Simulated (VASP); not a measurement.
Crystal: ZrO2.

```xyz
3
Lattice="0.0000 2.5451 2.5451 2.5451 0.0000 2.5451 2.5451 2.5451 0.0000" Properties=species:S:1:pos:R:3 pbc="T T T"
Zr    0.0000    0.0000    0.0000
O     3.8176    3.8176    3.8176
O     1.2725    1.2725    1.2725
```

Program: VASP 6.6.1. Alike in all runs: task single point; no spin polarisation; cell as given.

Q: Order these runs on this cell by their pressure, lowest first.
A. level PBE; potentials or basis VASP PAW PBE potentials, release 64 (Zr_sv, O); k mesh 9 × 9 × 9; cutoff (eV) 600; smearing gaussian 0.019 eV
B. level r2SCAN; potentials or basis VASP PAW PBE potentials, release 64 (Zr_sv, O); k mesh 8 × 8 × 8; cutoff (eV) 660; smearing gaussian 0.01 eV
C. level PBEsol; potentials or basis VASP PAW PBE potentials, release 64 (Zr_sv, O); k mesh 9 × 9 × 9; cutoff (eV) 600; smearing fermi-dirac 0.05 eV
D. level LDA; potentials or basis VASP PAW LDA potentials, release 64 (Zr_sv, O); k mesh 8 × 8 × 8; cutoff (eV) 600; smearing gaussian 0.01 eV

A: D (-9.0 GPa), C (-3.6 GPa), B (-0.1 GPa), A (3.8 GPa).

Caveats: the cell stands under tension (at least some runs); the PAW data sets were made with another functional, which shifts forces and pressure a little (at least some runs); the cell stands under pressure (at least some runs).

Wall time of the runs with 3 atoms in the input: PBE single point, 31 s; PBEsol single point, 57 s; LDA single point, 99 s; r2SCAN single point, 6.6 min. They ran on one MPI rank of AMD EPYC 7R43 (Zen 3) or Intel Xeon 8259CL. Launch command: `mpirun -np 1 vasp_std > vasp.out`. The times give a sense of scale, and aren't a controlled comparison. The hosts were shared with other jobs.
